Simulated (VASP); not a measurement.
# CoAgC4N4 (P-43m) in VASP: single point with PBE

Aim: the single point of CoAgC4N4 with PBE.

Program: VASP 6.6.1. These are calculated values, not measurements. Logs are shortened: lines on timing, memory, paths and dates and some standing lists are left out, and cuts for length are marked.

**1. The cell of the first run**

Symmetry: P-43m, No. 215, cubic system. The conventional cell has a = 6.004 Å, b = 6.004 Å, c = 6.004 Å, α = 90.00°, β = 90.00°, γ = 90.00°. Co (site symmetry -43m) has 4 N at 2.01 Å within 2.7 Å. Ag (site symmetry -43m) has 4 C at 2.02 Å within 2.7 Å. Within 1.6 Å of C (site symmetry 3m) lie 1 N at 1.17 Å. N (site symmetry 3m) has 1 C at 1.17 Å within 1.6 Å.

**2. Single point, PBE, collinear spin, ferromagnetic start**

The input, INCAR:

```
ALGO = Normal ; EDIFF = 1E-6
ENCUT = 700 ; GGA = PE
GGA_COMPAT = F ; ISIF = 2
ISMEAR = 0 ; ISPIN = 2
LASPH = T ; LCHARG = F
LMAXMIX = 4 ; LORBIT = 11
LREAL = F ; LWAVE = F
MAGMOM = 3 0 0 0 0 0 0 0 0 0 ; NBANDS = 51
NELM = 200 ; PREC = Accurate
SIGMA = 0.1
```

The input, KPOINTS:

```
k-points
0
Gamma
  4 4 4
```

The input, POSCAR:

```
CoAgC4N4
1.0
    6.0038654500      0.0000000000      0.0000000000
    0.0000000000      6.0038654500      0.0000000000
    0.0000000000      0.0000000000      6.0038654500
Co Ag C N
1 1 4 4
Direct
    0.5000000000      0.5000000000      0.5000000000
    0.0000000000      0.0000000000      0.0000000000
    0.1944417700      0.1944417700      0.1944417700
    0.1944417700      0.8055582300      0.8055582300
    0.8055582300      0.1944417700      0.8055582300
    0.8055582300      0.8055582300      0.1944417700
    0.3069525900      0.3069525900      0.3069525900
    0.3069525900      0.6930474100      0.6930474100
    0.6930474100      0.3069525900      0.6930474100
    0.6930474100      0.6930474100      0.3069525900
```

Potentials or basis: VASP PAW PBE potentials, release 64 (Co_sv, Ag_sv_GW, C, N).

On the command line:

```console
cat potpaw_PBE.64/Co_sv/POTCAR potpaw_PBE.64/Ag_sv_GW/POTCAR potpaw_PBE.64/C/POTCAR potpaw_PBE.64/N/POTCAR > POTCAR
mpirun -np 1 vasp_std > vasp.out
```

OUTCAR:

```text
EDIFF = 1E-6
   ENCUT = 700
   GGA = PE
   ISIF = 2
   ISMEAR = 0
   ISPIN = 2
   LASPH = T
   LORBIT = 11
   LREAL = F
   NELM = 200
   PREC = Accurate

 ion  position               nearest neighbor table
   1  0.500  0.500  0.500-   7 2.01   8 2.01   9 2.01  10 2.01
   2  0.000  0.000  0.000-   3 2.02   4 2.02   5 2.02   6 2.02
   3  0.194  0.194  0.194-   7 1.17   2 2.02
   4  0.194  0.806  0.806-   8 1.17   2 2.02
   5  0.806  0.194  0.806-   9 1.17   2 2.02
   6  0.806  0.806  0.194-  10 1.17   2 2.02
   7  0.307  0.307  0.307-   3 1.17   1 2.01
   8  0.307  0.693  0.693-   4 1.17   1 2.01
   9  0.693  0.307  0.693-   5 1.17   1 2.01
  10  0.693  0.693  0.307-   6 1.17   1 2.01

  LATTYP: Found a simple cubic cell.
 ALAT       =     6.0038654500

  Lattice vectors:

 A1 = (   6.0038654500,   0.0000000000,   0.0000000000)
 A2 = (   0.0000000000,   6.0038654500,   0.0000000000)
 A3 = (   0.0000000000,   0.0000000000,   6.0038654500)

Analysis of symmetry for initial positions (statically):
=====================================================================
 Subroutine PRICEL returns:
 Original cell was already a primitive cell.

 Routine SETGRP: Setting up the symmetry group for a
 simple cubic supercell.

 Subroutine GETGRP returns: Found 24 space group operations
 (whereof 24 operations were pure point group operations)
 out of a pool of 48 trial point group operations.

The static configuration has the point symmetry T_d .

Analysis of symmetry for dynamics (positions and initial velocities):
=====================================================================
 Subroutine PRICEL returns:
 Original cell was already a primitive cell.

 Routine SETGRP: Setting up the symmetry group for a
 simple cubic supercell.

 Subroutine GETGRP returns: Found 24 space group operations
 (whereof 24 operations were pure point group operations)
 out of a pool of 48 trial point group operations.

The dynamic configuration has the point symmetry T_d .

Analysis of structural, dynamic, and magnetic symmetry:
=====================================================================
 Subroutine PRICEL returns:
 Original cell was already a primitive cell.

 Routine SETGRP: Setting up the symmetry group for a
 simple cubic supercell.

 Subroutine GETGRP returns: Found 24 space group operations
 (whereof 24 operations were pure point group operations)
 out of a pool of 48 trial point group operations.

The overall configuration has the point symmetry T_d .

 Subroutine INISYM returns: Found 24 space group operations
 (whereof 24 operations are pure point group operations),
 and found     1 'primitive' translations

----------------------------------------------------------------------------------------

                                     Primitive cell

  volume of cell :     216.4177

  direct lattice vectors                    reciprocal lattice vectors
     6.003865450  0.000000000  0.000000000     0.166559362  0.000000000  0.000000000
     0.000000000  6.003865450  0.000000000     0.000000000  0.166559362  0.000000000
     0.000000000  0.000000000  6.003865450     0.000000000  0.000000000  0.166559362

  length of vectors
     6.003865450  6.003865450  6.003865450     0.166559362  0.166559362  0.166559362

  position of ions in fractional coordinates (direct lattice)
     0.500000000  0.500000000  0.500000000
     0.000000000  0.000000000  0.000000000
     0.194441770  0.194441770  0.194441770
     0.194441770  0.805558230  0.805558230
     0.805558230  0.194441770  0.805558230
     0.805558230  0.805558230  0.194441770
     0.306952590  0.306952590  0.306952590
     0.306952590  0.693047410  0.693047410
     0.693047410  0.306952590  0.693047410
     0.693047410  0.693047410  0.306952590

  ion indices of the primitive-cell ions
[... 57 lines left out ...]
   NGXF,Y,Z  is equivalent  to a cutoff of  29.91, 29.91, 29.91 a.u.
 SYSTEM =  unknown system
   PREC   = accura    normal or accurate (medium, high low for compatibility)
   ISTART =      0    job   : 0-new  1-cont  2-samecut
   ICHARG =      2    charge: 1-file 2-atom 10-const
   ISPIN  =      2    spin polarized calculation?
   LNONCOLLINEAR =      F non collinear calculations
   LSORBIT =      F    spin-orbit coupling
   LASPH  =      T    aspherical Exc in radial PAW
   ENCUT  =  700.0 eV  51.45 Ry    7.17 a.u.  12.95 12.95 12.95*2*pi/ulx,y,z
   NELM   =    200;   NELMIN=  2; NELMDL= -5     # of ELM steps
   EDIFF  = 0.1E-05   stopping-criterion for ELM
   LREAL  =      F    real-space projection
   EDIFFG = 0.1E-04   stopping-criterion for IOM
   NSW    =      0    number of steps for IOM
   IBRION =     -1    ionic relax: 0-MD 1-quasi-New 2-CG
   NFREE  =      0    steps in history (QN), initial steepest desc. (CG)
   ISIF   =      2    stress and relaxation
   ISYM   =      2    0-nonsym 1-usesym 2-fastsym
   POTIM  = 0.5000    time-step for ionic-motion
   TEBEG  =    0.0;   TEEND  =   0.0 temperature during run
   PSTRESS=    0.0 pullay stress
   NELECT =      72.0000    total number of electrons
   NUPDOWN=      -1.0000    fix difference up-down
   EMIN   =  10.00;   EMAX   =-10.00  energy-range for DOS
   EFERMI =   0.00;   METHOD = LEGACY
   ISMEAR =     0;   SIGMA  =   0.10  broadening in eV -4-tet -1-fermi 0-gaus
   EFERMI_NEDOS =   21; number of points for ismear=-14 and -15
   IALGO  =     38    algorithm
   IMIX   =      4    mixing-type and parameters
     AMIX     =   0.40;   BMIX     =  1.00
     AMIX_MAG =   1.60;   BMIX_MAG =  1.00
  volume/ion in A,a.u.               =      21.64       146.05
  Fermi-wavevector in a.u.,A,eV,Ry     =   1.134370  2.143648 17.507911  1.286795
  Thomas-Fermi vector in A             =   2.271074
   LORBIT       =     11    0 simple, 1 ext, 2 COOP (PROOUT), +10 PAW based schemes
   GGA     = PE    functional components
   LHFCALC =     F    Hartree Fock is set to
   AEXX    =    0.0000 exact exchange contribution
   IVDW    =     0    specifies the selected vdW correction
   LEPSILON=     F    determine dielectric tensor
   LRPA    =     F    only Hartree local field effects (RPA)
 spin polarized calculation
 Gauss-broadening in eV      SIGMA  =   0.10
  energy-cutoff  :      700.00
  volume of cell :      216.42
 maximum number of plane-waves:      9136
 NGX is ok and might be reduce to    54

 number of electron      71.9999964 magnetization       3.7609707

 Free energy of the ion-electron system (eV)
  ---------------------------------------------------
  ext. energy  EPLUGINS =         0.00000000
  ---------------------------------------------------
  free energy    TOTEN  =       -70.85886543 eV

  energy without entropy =      -70.80486031  energy(sigma->0) =      -70.83186287

 E-fermi :  -2.0116     XC(G=0):  -7.1005

 val. band max:       -2.0156567931   @ k =   0.5000   0.2500   0.2500
 cond. band min:      -1.9983763190   @ k =   0.2500   0.2500   0.2500
 fundamental gap:      0.0172804742
 Fermi energy:        -2.0116419521

 spin component 1

 k-point     1 :       0.0000    0.0000    0.0000
  band No.  band energies     occupation
      1     -99.1405      1.00000
      2     -93.3774      1.00000
      3     -62.3566      1.00000
      4     -62.3566      1.00000
      5     -62.3565      1.00000
      6     -56.8079      1.00000
[... 499 lines left out ...]
     47       5.7100      0.00000
     48       6.2771      0.00000
 Fermi energy:        -2.0116419521

 spin component 2

 k-point     1 :       0.0000    0.0000    0.0000
  band No.  band energies     occupation
      1     -95.8917      1.00000
      2     -93.2050      1.00000
      3     -59.1844      1.00000
      4     -59.1842      1.00000
      5     -59.1841      1.00000
      6     -56.6347      1.00000
[... 499 lines left out ...]
     47       6.2462      0.00000
     48       6.4305      0.00000
 [bands above 48 left out]

------------------------ aborting loop because EDIFF is reached ----------------------------------------

  FORCE on cell =-STRESS in cart. coord.  units (eV):
  Direction    XX          YY          ZZ          XY          YZ          ZX
  --------------------------------------------------------------------------------------
  -------------------------------------------------------------------------------------
  Total        0.9694456      0.9694456      0.9694456     -0.0000000      0.0000000     -0.0000000
  in kB        7.1769707      7.1769707      7.1769707     -0.0000000      0.0000000     -0.0000000
  external PRESSURE =       7.1769707 kB  Pullay stress =       0.0000000 kB

 VOLUME and BASIS-vectors are now :
 -----------------------------------------------------------------------------
  energy-cutoff  :      700.00
  volume of cell :      216.42
      direct lattice vectors                 reciprocal lattice vectors
     6.003865450  0.000000000  0.000000000     0.166559362  0.000000000  0.000000000
     0.000000000  6.003865450  0.000000000     0.000000000  0.166559362  0.000000000
     0.000000000  0.000000000  6.003865450     0.000000000  0.000000000  0.166559362

 POSITION                                       TOTAL-FORCE (eV/Angst)
 -----------------------------------------------------------------------------------
      3.00193      3.00193      3.00193         0.000000     -0.000000     -0.000000
      0.00000      0.00000      0.00000         0.000000     -0.000000      0.000000
      1.16740      1.16740      1.16740         0.366896      0.366896      0.366896
      1.16740      4.83646      4.83646         0.366896     -0.366896     -0.366896
      4.83646      1.16740      4.83646        -0.366896      0.366896     -0.366896
      4.83646      4.83646      1.16740        -0.366896     -0.366896      0.366896
      1.84290      1.84290      1.84290         1.012387      1.012387      1.012387
      1.84290      4.16096      4.16096         1.012387     -1.012387     -1.012387
      4.16096      1.84290      4.16096        -1.012387      1.012387     -1.012387
      4.16096      4.16096      1.84290        -1.012387     -1.012387      1.012387
 -----------------------------------------------------------------------------------
    total drift:                               -0.000000     -0.000000      0.000000

  FREE ENERGIE OF THE ION-ELECTRON SYSTEM (eV)
  ---------------------------------------------------
  free  energy   TOTEN  =       -70.8588654308 eV

  energy  without entropy=      -70.8048603078  energy(sigma->0) =      -70.83186287

 total charge

# of ion       s       p       d       f       tot
--------------------------------------------------
    1        2.169   6.090   6.493   0.000  14.752
    2        2.204   6.217   8.232   0.018  16.672
    3        0.964   1.597   0.000   0.000   2.560
    4        0.964   1.597   0.000   0.000   2.560
    5        0.964   1.597   0.000   0.000   2.560
    6        0.964   1.597   0.000   0.000   2.560
    7        1.294   2.576   0.000   0.000   3.870
    8        1.294   2.576   0.000   0.000   3.870
    9        1.294   2.576   0.000   0.000   3.870
   10        1.294   2.576   0.000   0.000   3.870
--------------------------------------------------
tot         13.404  28.998  14.725   0.018  57.145

 magnetization (x)

# of ion       s       p       d       f       tot
--------------------------------------------------
    1        0.009   0.026   2.602   0.000   2.636
    2        0.000   0.014   0.187   0.001   0.202
    3        0.012   0.048   0.000   0.000   0.059
    4        0.012   0.048   0.000   0.000   0.059
    5        0.012   0.048   0.000   0.000   0.059
    6        0.012   0.048   0.000   0.000   0.059
    7        0.012   0.061   0.000   0.000   0.073
    8        0.012   0.061   0.000   0.000   0.073
    9        0.012   0.061   0.000   0.000   0.073
   10        0.012   0.061   0.000   0.000   0.073
--------------------------------------------------
tot          0.104   0.474   2.789   0.001   3.367
```

Run time: 8.3 min. Hardware: 1 thread of AMD EPYC 9R45 (Zen 5), shared host; peak memory 0.67 GiB.

Results:

```
Free energy                                           : -70.8589 eV
Pressure                                              : 0.7 GPa
Largest force                                         : 1.754 eV/Å
Net moment                                            : 3.76 μB per cell
Site moments                                          : Co +2.64; Ag +0.20; C +0.06; N +0.07 μB
Valence electrons inside the program's atomic spheres : Co 14.75; Ag 16.67; C 2.56; N 3.87
```

Forces in eV/Å, atoms in the order of the input:
```
Co   0.000  0.000  0.000
Ag   0.000  0.000  0.000
C    0.367  0.367  0.367
C    0.367 -0.367 -0.367
C   -0.367  0.367 -0.367
C   -0.367 -0.367  0.367
N    1.012  1.012  1.012
N    1.012 -1.012 -1.012
N   -1.012  1.012 -1.012
N   -1.012 -1.012  1.012
```

Caveat: a cell with one magnetic atom can't hold antiferromagnetic order, which such compounds often take; forces of over 1 eV/Å act on the atoms, so gaps and moduli don't describe the material at rest.
